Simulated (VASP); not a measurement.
A run of VASP 6.6.1:

The input INCAR:

```
SYSTEM = CdF2
  ALGO = Normal
  EDIFF = 1E-7
  ENCUT = 520
  GGA = PE
  ISIF = 2
  ISMEAR = 0
  LASPH = .TRUE.
  LCHARG = .FALSE.
  LREAL = .FALSE.
  LWAVE = .FALSE.
  NBANDS = 35
  NELM = 60
  PREC = Accurate
  SIGMA = 0.02
```

Contents of KPOINTS:

```
k-points
0
G
  6 6 4
  0 0 0
```

The input POSCAR:

```
CdF2
1.0
    2.9051823109      2.9051823109      0.0000000000
   -2.9051823109      2.9051823109      0.0000000000
    0.0000000000      0.0000000000      5.2919969963
Cd F
2 4
Direct
    0.0000000000      0.0000000000      0.0000000000
    0.5000000000      0.5000000000      0.5000000000
    0.0000000000      0.5000000000      0.7500000000
    0.5000000000      0.0000000000      0.7500000000
    0.5000000000      0.0000000000      0.2500000000
    0.0000000000      0.5000000000      0.2500000000
```

Potentials or basis: VASP PAW PBE potentials, release 64 (Cd, F).

The run is started by

```console
$ cat potpaw_PBE.64/Cd/POTCAR potpaw_PBE.64/F/POTCAR > POTCAR
$ mpirun -np 1 vasp_std > vasp.out
```

Hardware: 1 thread of AMD EPYC 9R45 96-Core Processor (Zen 5) (shared host).

**Question.** Estimate the wall time of this run.

**Answer.** Wall time 48 s on 1 thread of AMD EPYC 9R45 96-Core Processor (Zen 5) (shared host), peak memory 0.2 GiB. Counts: scf iterations 16, k points 30.
